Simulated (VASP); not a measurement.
# Fe4Si (Fmmm) in VASP: a series of runs

Runs on Fe4Si. Level: PBEsol. Tasks: single point.

Everything below comes from runs of VASP 6.6.1. Logs are shortened: lines on timing, memory, paths and dates and some standing lists are left out, and cuts for length are marked.

**1. The cell of the first run**

Symmetry: Fmmm, No. 69, orthorhombic system. The conventional cell has a = 3.044 Å, b = 4.055 Å, c = 18.933 Å, α = 90.00°, β = 90.00°, γ = 90.00°. Within 3.1 Å of Fe (site symmetry mm2) lie 4 Si at 2.34 to 2.70 Å and 10 Fe at 2.49 to 3.04 Å. Fe (site symmetry mm2) has 14 Fe at 2.49 to 3.04 Å within 3.3 Å. Si (site symmetry mmm) has 8 Fe at 2.34 to 2.70 Å and 6 Si at 2.54 to 3.04 Å within 3.1 Å.

**2. Single point, PBEsol, collinear spin, ferromagnetic start**

File INCAR:

```
SYSTEM = Fe4Si
  PREC = Accurate
  ENCUT = 520
  EDIFF = 1E-6
  ISMEAR = -1
  SIGMA = 0.05
  LREAL = .False.
  LASPH = .True.
  NELM = 150
  ALGO = Normal
  ISIF = 2
  LWAVE = .False.
  LCHARG = .False.
  ISPIN = 2
  MAGMOM = 6 6 6 6 0
  LORBIT = 11
  NUPDOWN = 24.0
  LMAXMIX = 4
  GGA = PS
  NBANDS = 30
```

File KPOINTS:

```
regular mesh
0
Gamma
  9 9 9
  0 0 0
```

File POSCAR:

```
Fe4Si
1.0
    0.0000000000      2.0276100000      9.4663410000
    1.5219040000      0.0000000000      9.4663410000
    1.5219040000      2.0276100000      0.0000000000
Fe Si
4 1
Direct
    0.5940690000      0.5940690000      0.4059310000
    0.1979710000      0.1979710000      0.8020290000
    0.8020290000      0.8020290000      0.1979710000
    0.4059310000      0.4059310000      0.5940690000
    0.0000000000      0.0000000000      0.0000000000
```

Potentials or basis: VASP PAW PBE potentials, release 64 (Fe, Si).

Started as:

```
cat potpaw_PBE.64/Fe/POTCAR potpaw_PBE.64/Si/POTCAR > POTCAR
mpirun -np 1 vasp_std > vasp.out
```

OUTCAR:

```text
SYSTEM = Fe4Si
   PREC = Accurate
   ENCUT = 520
   EDIFF = 1E-6
   ISMEAR = -1
   LREAL = .False.
   LASPH = .True.
   NELM = 150
   ISIF = 2
   ISPIN = 2
   LORBIT = 11
   NUPDOWN = 24.0
   GGA = PS

 ion  position               nearest neighbor table
   1  0.594  0.594  0.406-   5 2.34   5 2.34   2 2.49   2 2.49   5 2.70   5 2.70   2 2.83   2 2.83

   2  0.198  0.198  0.802-   1 2.49   1 2.49   3 2.49   3 2.49   1 2.83   1 2.83   3 2.83   3 2.83

   3  0.802  0.802  0.198-   4 2.49   4 2.49   2 2.49   2 2.49   4 2.83   4 2.83   2 2.83   2 2.83

   4  0.406  0.406  0.594-   5 2.34   5 2.34   3 2.49   3 2.49   5 2.70   5 2.70   3 2.83   3 2.83

   5  0.000  0.000  0.000-   1 2.34   1 2.34   4 2.34   4 2.34   4 2.70   1 2.70   1 2.70   4 2.70

  LATTYP: Found a face centered orthorhombic cell.
 ALAT       =     3.0438080000
 B/A-ratio  =     1.3322850850
 C/A-ratio  =     6.2200644719

  Lattice vectors:

 A1 = (   0.0000000000,   2.0276100000,   9.4663410000)
 A2 = (   1.5219040000,   0.0000000000,   9.4663410000)
 A3 = (   1.5219040000,   2.0276100000,   0.0000000000)

Analysis of symmetry for initial positions (statically):
=====================================================================
 Subroutine PRICEL returns:
 Original cell was already a primitive cell.

 Routine SETGRP: Setting up the symmetry group for a
 face centered orthorhombic supercell.

 Subroutine GETGRP returns: Found  8 space group operations
 (whereof  8 operations were pure point group operations)
 out of a pool of  8 trial point group operations.

The static configuration has the point symmetry D_2h.

Analysis of symmetry for dynamics (positions and initial velocities):
=====================================================================
 Subroutine PRICEL returns:
 Original cell was already a primitive cell.

 Routine SETGRP: Setting up the symmetry group for a
 face centered orthorhombic supercell.

 Subroutine GETGRP returns: Found  8 space group operations
 (whereof  8 operations were pure point group operations)
 out of a pool of  8 trial point group operations.

The dynamic configuration has the point symmetry D_2h.

Analysis of structural, dynamic, and magnetic symmetry:
=====================================================================
 Subroutine PRICEL returns:
 Original cell was already a primitive cell.

 Routine SETGRP: Setting up the symmetry group for a
 face centered orthorhombic supercell.

 Subroutine GETGRP returns: Found  8 space group operations
 (whereof  8 operations were pure point group operations)
 out of a pool of  8 trial point group operations.
[... 137 lines left out ...]
   LRPA    =     F    only Hartree local field effects (RPA)
 spin polarized calculation
  energy-cutoff  :      520.00
  volume of cell :       58.42
 maximum number of plane-waves:      1601
   NGX = 35   NGY = 35   NGZ =  9

 number of electron      36.0000007 magnetization      24.0000006

 Free energy of the ion-electron system (eV)
  ---------------------------------------------------
  ext. energy  EPLUGINS =         0.00000000
  ---------------------------------------------------
  free energy    TOTEN  =        -0.29293972 eV

  energy without entropy =       -0.25856835  energy(sigma->0) =       -0.27575404

 E-fermi :   5.2112     XC(G=0): -12.7744

 val. band max:       20.2262438712   @ k =   0.4444   0.3333   0.1111
 cond. band min:       5.2140266733   @ k =  -0.4444   0.4444   0.0000
 fundamental gap:    -15.0122171978
 Fermi energy:        21.2213811814

 spin component 1

 k-point     1 :       0.0000    0.0000    0.0000
  band No.  band energies     occupation
      1      -5.1939      1.00000
      2      -2.2937      1.00000
      3      -1.9474      1.00000
      4      -0.1733      1.00000
      5       0.2953      1.00000
      6       0.8212      1.00000
[... 781 lines left out ...]
     29      17.8492      1.00000
     30      18.6229      1.00000

 [... further k-points ...]

 spin component 2

 k-point     1 :       0.0000    0.0000    0.0000
  band No.  band energies     occupation
      1      -2.2860      1.00000
      2       0.4506      1.00000
      3       0.8204      1.00000
      4       3.4015      1.00000
      5       3.9455      1.00000
      6       5.1743      0.67666
[... 781 lines left out ...]
     29      20.9637      0.00000
     30      21.3346      0.00000

 [... further k-points ...]

------------------------ aborting loop because EDIFF is reached ----------------------------------------

  FORCE on cell =-STRESS in cart. coord.  units (eV):
  Direction    XX          YY          ZZ          XY          YZ          ZX
  --------------------------------------------------------------------------------------
  -------------------------------------------------------------------------------------
  Total       58.3896609     45.2210422     54.1447555     -0.0000000      0.0000000      0.0000000
  in kB     1601.2631618   1240.1303207   1484.8519580     -0.0000000      0.0000000      0.0000000
  external PRESSURE =    1442.0818135 kB  Pullay stress =       0.0000000 kB

 VOLUME and BASIS-vectors are now :
 -----------------------------------------------------------------------------
  energy-cutoff  :      520.00
  volume of cell :       58.42
      direct lattice vectors                 reciprocal lattice vectors
     0.000000000  2.027610000  9.466341000    -0.328535834  0.246595746  0.052818718
     1.521904000  0.000000000  9.466341000     0.328535834 -0.246595746  0.052818718
     1.521904000  2.027610000  0.000000000     0.328535834  0.246595746 -0.052818718

 POSITION                                       TOTAL-FORCE (eV/Angst)
 -----------------------------------------------------------------------------------
      1.52190      2.02761     11.24732         0.000000      0.000000      1.421278
      1.52190      2.02761      3.74812         0.000000      0.000000     -0.105966
      1.52190      2.02761     15.18456         0.000000      0.000000      0.105966
      1.52190      2.02761      7.68536         0.000000      0.000000     -1.421278
      0.00000      0.00000      0.00000         0.000000      0.000000      0.000000
 -----------------------------------------------------------------------------------
    total drift:                               -0.000000     -0.000000      0.000000

  FREE ENERGIE OF THE ION-ELECTRON SYSTEM (eV)
  ---------------------------------------------------
  free  energy   TOTEN  =        -0.2929397180 eV

  energy  without entropy=       -0.2585683532  energy(sigma->0) =       -0.27575404

 total charge

# of ion       s       p       d       tot
------------------------------------------
    1        0.633   0.770   5.698   7.101
    2        0.640   0.732   5.696   7.068
    3        0.640   0.732   5.696   7.068
    4        0.633   0.770   5.698   7.101
    5        0.798   0.989   0.000   1.787
--------------------------------------------------
tot          3.344   3.994  22.787  30.126

 magnetization (x)

# of ion       s       p       d       tot
------------------------------------------
    1        0.223   0.521   4.289   5.033
    2        0.213   0.511   4.242   4.965
    3        0.213   0.511   4.242   4.965
    4        0.223   0.521   4.289   5.033
    5        0.262   0.688   0.000   0.951
--------------------------------------------------
tot          1.135   2.752  17.060  20.947
```

stdout:

```text
POSCAR found type information on POSCAR FeSi
 POSCAR found :  2 types and       5 ions
 scaLAPACK will be used
 -----------------------------------------------------------------------------
[... 28 lines left out ...]
|     a few unoccupied bands to accelerate the convergence of                 |
|     molecular-dynamics runs (even for insulators or semiconductors),        |
|     since the presence of unoccupied bands improves wavefunction            |
|     prediction and helps to suppress 'band-crossings'.                      |
|                                                                             |
 -----------------------------------------------------------------------------
```

It took 84 min on 1 thread of Intel Xeon 8259CL, shared host; peak memory 0.61 GiB.

What came out:

| Quantity | Value |
| --- | --- |
| Free energy | -0.2929 eV |
| Pressure | 144.2 GPa |
| Largest force | 1.421 eV/Å |
| Net moment | 24.00 μB per cell |
| Site moments | Fe +5.03, +4.96 (each value once); Si +0.95 μB |
| Valence electrons inside the program's atomic spheres | Fe 7.10, 7.07 (each value once); Si 1.79 |

Forces in eV/Å, atoms in the order of the input:
```
Fe   0.000  0.000  1.421
Fe   0.000  0.000 -0.106
Fe   0.000  0.000  0.106
Fe   0.000  0.000 -1.421
Si   0.000  0.000  0.000
```

Caveat: the stress differs along the axes, from 124 to 160 GPa; the PAW data sets were made with another functional, which shifts forces and pressure a little; the total moment is fixed, so each spin has its own Fermi level and the state may be an excited one.

**3. Single point, PBEsol, collinear spin, ferromagnetic start**

File INCAR:

```
SYSTEM = Fe4Si
PREC = Accurate
ENCUT = 520
EDIFF = 1E-7
ISMEAR = -1
SIGMA = 0.05
LREAL = .FALSE.
LASPH = .TRUE.
NELM = 150
ALGO = Normal
ISIF = 2
LWAVE = .FALSE.
LCHARG = .TRUE.
ISPIN = 2
MAGMOM = 3.75 3.75 3.75 3.75 0
LORBIT = 11
NUPDOWN = 15.0
LMAXMIX = 4
GGA = PS
LELF = .TRUE.
LVHAR = .TRUE.
NBANDS = 30
```

File KPOINTS:

```
regular mesh
0
G
  9 9 9
  0 0 0
```

POSCAR is that of step 2.

Potentials or basis: VASP PAW PBE potentials, release 64 (Fe, Si).

Started as:

```
cat potpaw_PBE.64/Fe/POTCAR potpaw_PBE.64/Si/POTCAR > POTCAR
mpirun -np 1 vasp_std > vasp.out
```

It took 25 min on 1 thread of Intel Xeon (Emerald Rapids), shared host; peak memory 0.59 GiB.

It converged, with:

```yaml
Free_energy: -35.7555 eV
Pressure: 33.0 GPa
Largest_force: 1.708 eV/Å
Net_moment: 15.00 μB per cell
Site_moments: Fe +3.40, +3.50 (each value once); Si +0.29 μB
Valence_electrons_inside_the_program's_atomic_spheres: Fe 7.27, 7.11 (each value once); Si 1.74
```

Forces in eV/Å, atoms in the order of the input:
```
Fe   0.000  0.000  1.708
Fe   0.000  0.000 -0.053
Fe   0.000  0.000  0.053
Fe   0.000  0.000 -1.708
Si   0.000  0.000  0.000
```

Stress tensor (GPa, compression positive):
```
36.65  0.00  0.00
 0.00 21.49  0.00
 0.00  0.00 40.88
```

Caveat: the stress differs along the axes, from 21 to 41 GPa; the PAW data sets were made with another functional, which shifts forces and pressure a little; the total moment is fixed, so each spin has its own Fermi level and the state may be an excited one.

(Continued in part 2 of 2.)
